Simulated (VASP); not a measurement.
A run of VASP 6.6.1 is set up as follows.

File INCAR:

```
PREC = Accurate
ENCUT = 600
EDIFF = 1E-7
ISMEAR = 0
SIGMA = 0.1
LREAL = False
LASPH = True
NELM = 100
ALGO = Normal
ISIF = 3
LWAVE = False
LCHARG = False
GGA = PE
IBRION = 2
NSW = 100
EDIFFG = -0.01
```

KPOINTS

```
Automatic mesh
0
Gamma
  8 8 8
```

The input POSCAR:

```
ScGa3P2
1.0
    5.0923026540      0.0000000000      0.0000000000
    0.0000000000      5.0923026540      0.0000000000
    0.0000000000      0.0000000000      5.3609843050
Sc Ga P
1 3 2
Direct
    0.5000000000      0.5000000000      0.0000000000
    0.5000000000      0.5000000000      0.5000000000
    0.0000000000      0.0000000000      0.2434561180
    0.0000000000      0.0000000000      0.7565438820
    0.0000000000      0.5000000000      0.0000000000
    0.5000000000      0.0000000000      0.0000000000
```

Potentials or basis: VASP PAW PBE potentials, release 64 (Sc_sv, Ga_d, P).

The run is started by

```console
$ cat potpaw_PBE.64/Sc_sv/POTCAR potpaw_PBE.64/Ga_d/POTCAR potpaw_PBE.64/P/POTCAR > POTCAR
$ mpirun -np 1 vasp_std > vasp.out
```

(1) Estimate the relaxed cell.

(2) Estimate the space group after relaxing (to 0.1 Å).

(3) Estimate the relaxed volume.

(4) Predict the band gap on the k mesh.

Results:

(1) a = 5.072 Å, b = 5.072 Å, c = 5.413 Å, α = 90.00°, β = 90.00°, γ = 90.00°.

(2) P4/mmm (No. 123).

(3) 23.21 Å³/atom.

(4) zero (bands 30 and 31 overlap by 1.11 eV).

Cost: the PBE cell relaxation behind this (6 atoms in its input) took 28 min of wall time on one MPI rank of Intel Xeon 8259CL. The host was shared with other jobs, which can slow a run.
